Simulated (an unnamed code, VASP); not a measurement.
NaFeN in VASP and in the unnamed code

Contents of INCAR:

```
PREC = Accurate ; ENCUT = 520
EDIFF = 1E-7 ; ISMEAR = -1
SIGMA = 0.02 ; LREAL = False
LASPH = True ; NELM = 60
ALGO = Normal ; ISIF = 2
LWAVE = False ; LCHARG = False
GGA = PE ; NBANDS = 29
```

KPOINTS

```
Automatic mesh
0
Gamma
  12 12 4
```

Contents of POSCAR:

```
NaFeN
1.0
    2.9738495534      0.0000000000      0.0000000000
   -1.4869247767      2.5754292603      0.0000000000
    0.0000000000      0.0000000000      9.7327210720
Na Fe N
2 2 2
Direct
    0.6666666667      0.3333333333      0.7608134567
    0.3333333333      0.6666666667      0.2608134567
    0.0000000000      0.0000000000      0.5182365476
    0.0000000000      0.0000000000      0.0182365476
    0.3333333333      0.6666666667      0.5655899957
    0.6666666667      0.3333333333      0.0655899957
```

Input for the unnamed code:

```yaml
crystal:
  lattice:
    - [2.9738495534, 0.0, 0.0]
    - [-1.4869247767, 2.5754292603, 0.0]
    - [0.0, 0.0, 9.732721072]
  atoms:
    - { symbol: Na, position: [0.6666666667, 0.3333333333, 0.7608134567] }
    - { symbol: Na, position: [0.3333333333, 0.6666666667, 0.2608134567] }
    - { symbol: Fe, position: [0.0, 0.0, 0.5182365476] }
    - { symbol: Fe, position: [0.0, 0.0, 0.0182365476] }
    - { symbol: "N", position: [0.3333333333, 0.6666666667, 0.5655899957] }
    - { symbol: "N", position: [0.6666666667, 0.3333333333, 0.0655899957] }
kpoints:
  mp_grid: { grid: [12, 12, 4] }
  band_path:
    path:
      - [0.0, 0.0, 0.0]
      - [0.5, 0.0, 0.0]
      - [0.3333333333, 0.3333333333, 0.0]
      - [0.0, 0.0, 0.5]
      - [0.5, 0.0, 0.5]
      - [0.3333333333, 0.3333333333, 0.5]
      - [0.171875, 0.174479, 0.0]
    npoints: 1
hamiltonian:
  xc: pbe
scf:
  occupations: { method: fermi_dirac, width: 0.02 }
  n_extra_bands: 5
output:
  forces: true
  stress: true
  eigenvalues: true
```

Alike in both runs: task single point; functional PBE; k mesh 12 × 12 × 4; occupations fermi-dirac, width 0.02 eV; no spin polarisation.

|  | VASP | unnamed code |
| --- | --- | --- |
| version | VASP 6.6.1 | unnamed code |
| potentials or method | VASP PAW PBE potentials, release 64 (Na_pv, Fe, N) | plane waves, PAW |
| plane-wave cutoff (eV) | 520 | 420 |
| valence electrons in the cell | 40 | 60 |

The unnamed code gave:

```
pressure (GPa)                                                : 3.7
traceless stress, the component that is largest in VASP (GPa) : -0.92
rms of the force components (eV/Å)                            : 0.065
```

**Question.** What did VASP give for the same quantities?

**Answer.** Pressure (GPa): 4.9; traceless stress, the component that is largest in VASP (GPa): -1.96; rms of the force components (eV/Å): 0.121.

Atom by atom the forces differ by 0.063 eV/Å (rms over components). The functional is the same, so the differences come from potentials, cutoffs and numerics. VASP's potentials hold 40 valence electrons a cell and the unnamed code's 60, so a difference there can come from the potentials and not from the codes.

How long it took:

|  | VASP | unnamed code |
| --- | --- | --- |
| wall time | not given | 4.9 s |
| run on | 1 core | 4 threads |
| processor | AMD EPYC 9R45 (Zen 5) | Arm Neoverse V1 |
| launch command | `mpirun -np 1 vasp_std > vasp.out` | `dft run input.yaml --threads 4 --pin off --max-ram 4608MiB --backend cpu --events-out ev --progress --plain --runs-dir out` |

Each time is that of a single run on a shared host, so it is rough. A time includes anything else that the run computed. The unnamed code was a development build.
